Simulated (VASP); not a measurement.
# In17P15 (a cell with a defect) in VASP: relaxation of the atoms with PBE

Aim: the relaxation of the atoms of In17P15 (a cell with a defect) with PBE.

All numbers are computed with VASP 6.6.1; they aren't measurements. Logs are shortened: lines on timing, memory, paths and dates and some standing lists are left out, and cuts for length are marked.

### 1 The cell of the first run

The cell holds a defect, 32 atoms: a = 10.323 Å, b = 10.323 Å, c = 10.323 Å, α = 109.47°, β = 109.47°, γ = 109.47°.

### 2 Relaxation of the atoms, PBE, collinear spin

INCAR reads:

```
SYSTEM = In17P15
PREC     = Accurate       ! precision mode
ENCUT    = 520            ! plane-wave cutoff, eV
EDIFF    = 1E-7           ! SCF threshold, eV
ISMEAR   = 0              ! smearing method
SIGMA    = 0.02           ! smearing width, eV
LREAL    = Auto         
LASPH    = .True.         ! aspherical terms in the spheres
NELM     = 150            ! most SCF steps
ALGO     = Normal         ! electronic algorithm
ISIF     = 2              ! what is computed and relaxed
LWAVE    = .False.        ! write WAVECAR
LCHARG   = .False.        ! write CHGCAR
ISPIN    = 2              ! spin polarisation
MAGMOM   = 0.2 0 0 0 0 0 0 0 0 0.2 0 0.2 0 0 0 0.2 0.2 0 0 0 0 0 0 0 0 0 0 0 0 0 0 0 ! initial moments
LORBIT   = 11             ! projections on sites
GGA      = PE             ! functional
IBRION   = 2              ! ionic algorithm
NSW      = 65             ! ionic steps
EDIFFG   = -0.025         ! ionic threshold
NELECT   = 297.0        
NCORE    = 2
```

KPOINTS reads:

```
regular mesh
0
Gamma
  1 1 1
  0 0 0
```

POSCAR reads:

```
In17P15
1.0
   -5.9597880289      5.9597880289      5.9597880289
    5.9597880289     -5.9597880289      5.9597880289
    5.9597880289      5.9597880289     -5.9597880289
In P
17 15
Direct
    0.5311429070      0.5000000000      0.0000000000
    0.5003014566      0.7503014566      0.7521916302
    0.4978083698     -0.0018901736      0.4981098264
    0.7518901736      0.2496985434      0.0000000000
    0.5003014566      0.2521916302      0.2503014566
    0.7518901736      0.5000000000      0.7496985434
    0.7481098264      0.7478083698      0.4981098264
   -0.0003014566      0.0018901736      0.0000000000
    0.7481098264     -0.0018901736      0.2478083698
   -0.0311429070      0.2188570930      0.7188570930
   -0.0003014566      0.5000000000      0.5018901736
    0.2500000000      0.7811429070      0.0000000000
    0.0021916302      0.7503014566      0.2503014566
    0.2500000000      0.0018901736      0.7496985434
    0.2500000000      0.2496985434      0.5018901736
    0.2500000000      0.5000000000      0.2811429070
    0.2500000000      0.5000000000      0.0000000000
    0.2500000000      0.7506339604      0.7451566708
    0.2500000000      0.0000000000      0.5000000000
    0.5006339604      0.2451566708      0.0000000000
    0.2500000000      0.2451566708      0.2506339604
    0.5006339604      0.5000000000      0.7451566708
    0.5048433292      0.7548433292      0.5054772896
    0.7500000000      0.0000000000      0.0000000000
    0.5048433292      0.0054772896      0.2548433292
    0.7445227104      0.2493660396      0.7493660396
    0.7500000000      0.5000000000      0.5000000000
   -0.0048433292      0.7506339604      0.0000000000
    0.7554772896      0.7548433292      0.2548433292
   -0.0006339604     -0.0054772896      0.7493660396
   -0.0006339604      0.2493660396      0.4945227104
   -0.0048433292      0.5000000000      0.2506339604
```

Potentials or basis: VASP PAW PBE potentials, release 64 (In_d, P).

Started as:

```
cat potpaw_PBE.64/In_d/POTCAR potpaw_PBE.64/P/POTCAR > POTCAR
mpirun -np 4 vasp_gam > vasp.out
```

OUTCAR:

```text
SYSTEM = In17P15
   PREC = Accurate
   ENCUT = 520
   EDIFF = 1E-7
   ISMEAR = 0
   LREAL = Auto
   LASPH = .True.
   NELM = 150
   ISIF = 2
   ISPIN = 2
   LORBIT = 11
   GGA = PE
   IBRION = 2
   NSW = 65
   EDIFFG = -0.025
   NELECT = 297.0

 ion  position               nearest neighbor table
   1  0.531  0.500  0.000-  20 2.54  22 2.54  29 2.54  17 2.90   6 3.97  13 3.97   4 3.97
   2  0.500  0.750  0.752-  18 2.56  22 2.56  24 2.57  23 2.58  16 3.97
   3  0.498  0.998  0.498-  23 2.56  25 2.56  19 2.57  26 2.58  10 3.97
   4  0.752  0.250  0.000-  26 2.56  32 2.56  24 2.57  20 2.58   1 3.97
   5  0.500  0.252  0.250-  20 2.56  21 2.56  27 2.57  25 2.58  12 3.97
   6  0.752  0.500  0.750-  28 2.56  26 2.56  27 2.57  22 2.58   1 3.97
   7  0.748  0.748  0.498-  23 2.56  29 2.56  27 2.57  30 2.58  10 3.97
   8  1.000  0.002  0.000-  21 2.56  30 2.56  24 2.57  28 2.58  12 3.97
   9  0.748  0.998  0.248-  25 2.56  29 2.56  24 2.57  31 2.58  10 3.97
  10  0.969  0.219  0.719-  26 2.54  30 2.54  31 2.54  17 2.90   7 3.97   9 3.97   3 3.97
  11  1.000  0.500  0.502-  18 2.56  31 2.56  27 2.57  32 2.58  16 3.97
  12  0.250  0.781  0.000-  18 2.54  25 2.54  28 2.54  17 2.90   8 3.97  14 3.97   5 3.97
  13  0.002  0.750  0.250-  28 2.56  32 2.56  19 2.57  29 2.58   1 3.97
  14  0.250  0.002  0.750-  20 2.56  30 2.56  19 2.57  18 2.58  12 3.97
  15  0.250  0.250  0.502-  22 2.56  31 2.56  19 2.57  21 2.58  16 3.97
  16  0.250  0.500  0.281-  21 2.54  23 2.54  32 2.54  17 2.90  11 3.97  15 3.97   2 3.97
  17  0.250  0.500  0.000-   1 2.90  10 2.90  12 2.90  16 2.90
  18  0.250  0.751  0.745-  12 2.54  11 2.56   2 2.56  14 2.58
  19  0.250  0.000  0.500-  13 2.57  14 2.57  15 2.57   3 2.57
  20  0.501  0.245  0.000-   1 2.54   5 2.56  14 2.56   4 2.58
  21  0.250  0.245  0.251-  16 2.54   8 2.56   5 2.56  15 2.58
  22  0.501  0.500  0.745-   1 2.54   2 2.56  15 2.56   6 2.58
[... 8 lines left out ...]
  31  0.999  0.249  0.495-  10 2.54  11 2.56  15 2.56   9 2.58
  32  0.995  0.500  0.251-  16 2.54   4 2.56  13 2.56  11 2.58

  LATTYP: Found a body centered cubic cell.
 ALAT       =    11.9195760578

  Lattice vectors:

 A1 = (  -5.9597880289,   5.9597880289,   5.9597880289)
 A2 = (   5.9597880289,  -5.9597880289,   5.9597880289)
 A3 = (   5.9597880289,   5.9597880289,  -5.9597880289)

Analysis of symmetry for initial positions (statically):
=====================================================================
 Subroutine PRICEL returns:
 Original cell was already a primitive cell.

 Routine SETGRP: Setting up the symmetry group for a
 body centered cubic supercell.

 Subroutine GETGRP returns: Found 24 space group operations
 (whereof  2 operations were pure point group operations)
 out of a pool of 48 trial point group operations.

The static configuration has the point symmetry C_1h.
 The point group associated with its full space group is T_d .

Analysis of symmetry for dynamics (positions and initial velocities):
=====================================================================
 Subroutine PRICEL returns:
 Original cell was already a primitive cell.

 Routine SETGRP: Setting up the symmetry group for a
 body centered cubic supercell.

 Subroutine GETGRP returns: Found 24 space group operations
 (whereof  2 operations were pure point group operations)
 out of a pool of 48 trial point group operations.

The dynamic configuration has the point symmetry C_1h.
 The point group associated with its full space group is T_d .

Analysis of structural, dynamic, and magnetic symmetry:
=====================================================================
 Subroutine PRICEL returns:
 Original cell was already a primitive cell.

 Routine SETGRP: Setting up the symmetry group for a
 body centered cubic supercell.

 Subroutine GETGRP returns: Found 24 space group operations
 (whereof  2 operations were pure point group operations)
 out of a pool of 48 trial point group operations.

The overall configuration has the point symmetry C_1h.
 The point group associated with its full space group is T_d .

 Subroutine INISYM returns: Found 24 space group operations
 (whereof  2 operations are pure point group operations),
 and found     1 'primitive' translations

----------------------------------------------------------------------------------------

                                     Primitive cell

[... 118 lines left out ...]
   ISTART =      0    job   : 0-new  1-cont  2-samecut
   ICHARG =      2    charge: 1-file 2-atom 10-const
   ISPIN  =      2    spin polarized calculation?
   LNONCOLLINEAR =      F non collinear calculations
   LSORBIT =      F    spin-orbit coupling
   LASPH  =      T    aspherical Exc in radial PAW
   ENCUT  =  520.0 eV  38.22 Ry    6.18 a.u.  19.19 19.19 19.19*2*pi/ulx,y,z
   NELM   =    150;   NELMIN=  2; NELMDL= -5     # of ELM steps
   EDIFF  = 0.1E-06   stopping-criterion for ELM
   LREAL  =      T    real-space projection
   EDIFFG = -.3E-01   stopping-criterion for IOM
   NSW    =     65    number of steps for IOM
   IBRION =      2    ionic relax: 0-MD 1-quasi-New 2-CG
   NFREE  =      1    steps in history (QN), initial steepest desc. (CG)
   ISIF   =      2    stress and relaxation
   ISYM   =      2    0-nonsym 1-usesym 2-fastsym
   POTIM  = 0.5000    time-step for ionic-motion
   TEBEG  =    0.0;   TEEND  =   0.0 temperature during run
   PSTRESS=    0.0 pullay stress
   NELECT =     297.0000    total number of electrons
   NUPDOWN=      -1.0000    fix difference up-down
   EMIN   =  10.00;   EMAX   =-10.00  energy-range for DOS
   EFERMI =   0.00;   METHOD = LEGACY
   ISMEAR =     0;   SIGMA  =   0.02  broadening in eV -4-tet -1-fermi 0-gaus
   EFERMI_NEDOS =   21; number of points for ismear=-14 and -15
   IALGO  =     38    algorithm
   IMIX   =      4    mixing-type and parameters
     AMIX     =   0.40;   BMIX     =  1.00
     AMIX_MAG =   1.60;   BMIX_MAG =  1.00
  volume/ion in A,a.u.               =      26.46       178.57
  Fermi-wavevector in a.u.,A,eV,Ry     =   1.154541  2.181767 18.136101  1.332966
  Thomas-Fermi vector in A             =   2.291177
   LORBIT       =     11    0 simple, 1 ext, 2 COOP (PROOUT), +10 PAW based schemes
   GGA     = PE    functional components
   LHFCALC =     F    Hartree Fock is set to
   AEXX    =    0.0000 exact exchange contribution
   IVDW    =     0    specifies the selected vdW correction
   LEPSILON=     F    determine dielectric tensor
   LRPA    =     F    only Hartree local field effects (RPA)
 conjugate gradient relaxation of ions
 spin polarized calculation
 Gauss-broadening in eV      SIGMA  =   0.02
  energy-cutoff  :      520.00
  volume of cell :      846.74
 maximum number of plane-waves:     11416
 NGX is ok and might be reduce to    80

--------------------------------------- Ionic step        1  -------------------------------------------

 number of electron     297.0000020 magnetization       3.0000448

 Free energy of the ion-electron system (eV)
  ---------------------------------------------------
  ext. energy  EPLUGINS =         0.00000000
  ---------------------------------------------------
  free energy    TOTEN  =      -121.17589242 eV

  energy without entropy =     -121.17589242  energy(sigma->0) =     -121.17589242

------------------------ aborting loop because EDIFF is reached ----------------------------------------

  FORCE on cell =-STRESS in cart. coord.  units (eV):
  Direction    XX          YY          ZZ          XY          YZ          ZX
  --------------------------------------------------------------------------------------
  -------------------------------------------------------------------------------------
  Total       27.2280569     27.2280569     27.2280569      0.0000000      0.0000000      0.0000000
  in kB       51.5198750     51.5198750     51.5198750      0.0000000      0.0000000      0.0000000
  external PRESSURE =      51.5198750 kB  Pullay stress =       0.0000000 kB
[... 515 lines left out ...]
--------------------------------------- Ionic step        9  -------------------------------------------

 number of electron     297.0000026 magnetization       3.0000000

 Free energy of the ion-electron system (eV)
  ---------------------------------------------------
  ext. energy  EPLUGINS =         0.00000000
  ---------------------------------------------------
  free energy    TOTEN  =      -121.21979807 eV

  energy without entropy =     -121.21979807  energy(sigma->0) =     -121.21979807

 E-fermi :   5.5268     XC(G=0):  -9.1397

 val. band max:        5.3915580716   @ k =   0.0000   0.0000   0.0000
 cond. band min:       5.7216915578   @ k =   0.0000   0.0000   0.0000
 fundamental gap:      0.3301334862
 Fermi energy:         5.5268349727

 spin component 1

 k-point     1 :       0.0000    0.0000    0.0000
  band No.  band energies     occupation
      1      -9.4871      1.00000
      2      -9.4871      1.00000
      3      -9.4871      1.00000
      4      -9.4731      1.00000
      5      -9.4731      1.00000
      6      -9.4647      1.00000
[... 152 lines left out ...]
    159       7.5261      0.00000
    160       7.6141      0.00000
 Fermi energy:         5.5268349727

 spin component 2

 k-point     1 :       0.0000    0.0000    0.0000
  band No.  band energies     occupation
      1      -9.4606      1.00000
      2      -9.4606      1.00000
      3      -9.4547      1.00000
      4      -9.4285      1.00000
      5      -9.4285      1.00000
      6      -9.4285      1.00000
[... 152 lines left out ...]
    159       7.5872      0.00000
    160       7.6490      0.00000
 [bands above 160 left out]

------------------------ aborting loop because EDIFF is reached ----------------------------------------

  FORCE on cell =-STRESS in cart. coord.  units (eV):
  Direction    XX          YY          ZZ          XY          YZ          ZX
  --------------------------------------------------------------------------------------
  -------------------------------------------------------------------------------------
  Total       27.3909790     27.3909790     27.3909790      0.0000000     -0.0000000      0.0000000
  in kB       51.8281498     51.8281498     51.8281498      0.0000000     -0.0000000      0.0000000
  external PRESSURE =      51.8281498 kB  Pullay stress =       0.0000000 kB
[... 47 lines left out ...]
  FREE ENERGIE OF THE ION-ELECTRON SYSTEM (eV)
  ---------------------------------------------------
  free  energy   TOTEN  =      -121.2197980679 eV

  energy  without entropy=     -121.2197980679  energy(sigma->0) =     -121.21979807

 reached required accuracy - stopping structural energy minimisation

 total charge

# of ion       s       p       d       tot
------------------------------------------
    1        0.875   0.729   9.879  11.484
    2        0.849   0.724   9.896  11.469
    3        0.849   0.724   9.896  11.469
    4        0.849   0.724   9.896  11.469
    5        0.849   0.724   9.896  11.469
    6        0.849   0.724   9.896  11.469
[... 24 lines left out ...]
   31        1.055   1.477   0.000   2.532
   32        1.055   1.477   0.000   2.532
--------------------------------------------------
tot         30.428  34.497 168.094 233.018

 magnetization (x)

# of ion       s       p       d       tot
------------------------------------------
    1        0.012   0.074   0.012   0.098
    2       -0.001   0.002   0.005   0.005
    3       -0.001   0.002   0.005   0.005
    4       -0.001   0.002   0.005   0.005
    5       -0.001   0.002   0.005   0.005
    6       -0.001   0.002   0.005   0.005
[... 24 lines left out ...]
   31        0.003   0.050   0.000   0.053
   32        0.003   0.050   0.000   0.053
--------------------------------------------------
tot          0.071   1.416   0.108   1.595
```

Wall time 19 min (4 MPI ranks of Intel Xeon Platinum 8259CL at 2.50GHz (Skylake/Cascade Lake), shared host); peak memory 0.48 GiB.

What came out:

```yaml
Free_energy: -121.2198 eV
Energy_gained_by_relaxing: 1.4 meV/atom
Ionic_steps: 9
Largest_force_after_relaxing: 0.021 eV/Å
Net_moment: 3.00 μB per cell
Site_moments: In +0.10, +0.01, +0.38 (each value once); P +0.05, +0.04 (each value once) μB
Valence_electrons_inside_the_program's_atomic_spheres: In 11.48, 11.47 (each value once); P 2.53
```

Forces on the atoms (eV/Å):
```
In  -0.008  0.008  0.008
In  -0.004 -0.004 -0.003
In  -0.003  0.004  0.004
In   0.004 -0.004  0.003
In  -0.004 -0.003 -0.004
In   0.004  0.003 -0.004
In   0.004 -0.003  0.004
In  -0.004  0.004  0.003
In   0.004  0.004 -0.003
In  -0.008 -0.008 -0.008
In  -0.004  0.003  0.004
In   0.008 -0.008  0.008
In  -0.003 -0.004 -0.004
In   0.003  0.004 -0.004
In   0.003 -0.004  0.004
In   0.008  0.008 -0.008
In   0.000  0.000  0.000
P    0.018  0.008 -0.008
P    0.000  0.000  0.000
P    0.008 -0.008  0.018
P    0.018 -0.008  0.008
P    0.008  0.018 -0.008
P   -0.008 -0.008 -0.018
P    0.000  0.000  0.000
P   -0.008 -0.018 -0.008
P   -0.018  0.008  0.008
P    0.000  0.000  0.000
P   -0.008  0.008  0.018
P   -0.018 -0.008 -0.008
P    0.008 -0.018  0.008
P    0.008  0.008 -0.018
P   -0.008  0.018  0.008
```

The path:
```
step  energy change (eV)  largest force (eV/Å)  pressure (GPa)
   1              0.0000                0.2806            5.15
   2             -0.0223                0.2124            5.17
   3             -0.0287                0.1550            5.18
   4             -0.0290                0.1468            5.18
   5             -0.0375                0.0864            5.19
   6             -0.0422                0.0517            5.18
   7             -0.0422                0.0534            5.18
   8             -0.0422                0.0524            5.18
   9             -0.0439                0.0209            5.18
```

Final structure:
```xyz
32
Lattice="-5.9598 5.9598 5.9598 5.9598 -5.9598 5.9598 5.9598 5.9598 -5.9598" Properties=species:S:1:pos:R:3 pbc="T T T"
In    5.8094    6.1102    0.1504
In    5.9723    2.9924    2.9707
In    5.9506   -0.0125    5.9472
In    2.9673    8.9522    0.0092
In    0.0125    2.9707    2.9924
In    2.9673    5.9690    2.9924
In    2.9673    2.9707    5.9472
In   -5.9472    5.9472    5.9690
In    2.9673   -0.0125    8.9304
In   -0.1504    8.7893    2.8295
In    0.0125    5.9690    5.9472
In    3.1303   -3.1303    6.1102
In    5.9506   -2.9673    2.9924
In    2.9891    5.9472   -2.9673
In    2.9891    2.9924   -0.0125
In    3.1303    0.1504    2.8295
In    1.4899   -1.4899    4.4698
P     7.4327    1.4541    1.5258
P     7.4497   -1.4899    4.4698
P    -1.5258    1.5258    4.4528
P     1.4729    1.5258    1.4541
P     4.4340    4.4528    1.5258
P     4.5057    1.5258    4.4869
P     1.4899   -1.4899   10.4296
P    -1.4541    4.4869    1.5258
P     1.5070    7.4139    1.4541
P     1.4899    4.4698    4.4698
P    -1.4541    1.4541   10.4126
P     1.5070    1.5258    7.4856
P     4.4340    4.4869    7.4139
P    -1.5258    7.4139    4.4869
P    -1.4541    4.4528    7.4139
```

Caveat: the k points lie up to 0.75 Å⁻¹ apart; the cell carries a net charge on a neutralising background, which shifts energy and pressure; the cell is charged against a uniform background, so pressure and absolute levels hang on convention; spin-orbit coupling is left out, which moves the levels of the heavy elements.
